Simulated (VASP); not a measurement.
Here is a VASP 6.6.1 calculation.

POSCAR

```
TiTe
1.0
    0.0000000000      3.1662443901      3.1662443901
    3.1662443901      0.0000000000      3.1662443901
    3.1662443901      3.1662443901      0.0000000000
Ti Te
1 1
Direct
    0.0000000000      0.0000000000      0.0000000000
    0.2500000000      0.2500000000      0.2500000000
```

The input INCAR.step1:

```
PREC     = Accurate       # precision mode
ENCUT    = 440            # plane-wave cutoff, eV
ISMEAR   = -1             # smearing method
SIGMA    = 0.03           # smearing width, eV
LREAL    = False          # projectors in reciprocal space
LASPH    = True           # aspherical terms in the spheres
NELM     = 120            # most SCF steps
NBANDS   = 16             # bands
GGA      = PE             # functional
ALGO     = Normal         # electronic algorithm
EDIFF    = 1E-5           # SCF threshold, eV
LWAVE    = True           # write WAVECAR
LCHARG   = False          # write CHGCAR
GGA_COMPAT= False
```

File INCAR.step2:

```
PREC     = Accurate       # precision mode
ENCUT    = 440            # plane-wave cutoff, eV
EDIFF    = 1E-8           # SCF threshold, eV
ISMEAR   = -1             # smearing method
SIGMA    = 0.03           # smearing width, eV
LREAL    = False          # projectors in reciprocal space
LASPH    = True           # aspherical terms in the spheres
NELM     = 120            # most SCF steps
ALGO     = Normal         # electronic algorithm
ISIF     = 2              # what is computed and relaxed
LWAVE    = False          # write WAVECAR
LCHARG   = False          # write CHGCAR
METAGGA  = R2SCAN         # meta-GGA
LMIXTAU  = True         
LEFG     = True         
NBANDS   = 16             # bands
ISTART   = 1            
GGA_COMPAT= False
```

KPOINTS

```
Automatic mesh
0
Gamma
  10 10 10
```

Potentials or basis: VASP PAW PBE potentials, release 64 (Ti_sv, Te).

Launch:

```console
$ cat potpaw_PBE.64/Ti_sv/POTCAR potpaw_PBE.64/Te/POTCAR > POTCAR
$ cp INCAR.step1 INCAR
$ mpirun -np 1 vasp_std > vasp.out
$ cp INCAR.step2 INCAR
$ mpirun -np 1 vasp_std > vasp.out
```

Task: What does it give for the band gap on the k mesh?

Result: Zero (bands 9 and 10 overlap by 0.25 eV).

Task: What does it give for the pressure?

Result: -2.7 GPa.

Caveat: the PAW data sets were made with another functional, which shifts forces and pressure a little; spin-orbit coupling is left out, which moves the levels of the heavy elements.

Time and hardware: the VASP run behind this (2 atoms in its input) took 2.3 min of wall time on one MPI rank of Intel Xeon (Emerald Rapids). The host was shared with other jobs, which can slow a run.
